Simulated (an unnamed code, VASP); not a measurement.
# Fe in VASP and in the unnamed code

```
Fe
1.0
     2.83135    0.00000    0.00000
     0.00000    2.83135    0.00000
     0.00000    0.00000   18.83140
Fe
3
Direct
  0.00000 0.00000 0.42482
  0.50000 0.50000 0.50000
  0.00000 0.00000 0.57518
```

Alike in both runs: task single point; functional PBE; k mesh 14 × 14 × 1; occupations fermi-dirac, width 0.1 eV; collinear spin.

|  | VASP | unnamed code |
| --- | --- | --- |
| version | VASP 6.6.1 | unnamed code |
| potentials or method | VASP PAW PBE potentials, release 64 (Fe) | PAW with the unnamed code's default frozen-core files, scalar-relativistic |
| plane-wave cutoff (eV) | 520 | 420 |
| valence electrons in the cell | 24 | 48 |

VASP gave:

```
rms of the force components (eV/Å)                            : 0.028
net moment per atom (μB)                                      : 2.79
size of the moment on the site where the two differ most (μB) : 2.30
```

Task: Which values does the unnamed code return?

Result: rms of the force components (eV/Å): 0.019; net moment per atom (μB): 2.80; size of the moment on the site where the two differ most (μB): 2.33.

Site moments also hang on the region over which each program counts them. Atom by atom the forces differ by 0.008 eV/Å (rms over components). VASP's potentials hold 24 valence electrons a cell and the unnamed code's 48, so a difference there can come from the potentials and not from the codes.

Time and hardware:

|  | VASP | unnamed code |
| --- | --- | --- |
| wall time | not given | 30 s |
| run on | 1 core | 2 threads |
| processor | Intel Xeon 6975P-C (Granite Rapids) | Arm Neoverse V1 |
| launch command | `mpirun -np 1 vasp_std > vasp.out` | `dft run input.yaml --threads 2 --pin off --max-ram 6144MiB --backend cpu --events-out ev --progress --plain --runs-dir out` |

Each run was timed once on a host shared with other jobs, which can slow it. A run may also have computed things that aren't shown. The unnamed code was a development build. These times show the scale of the cost.
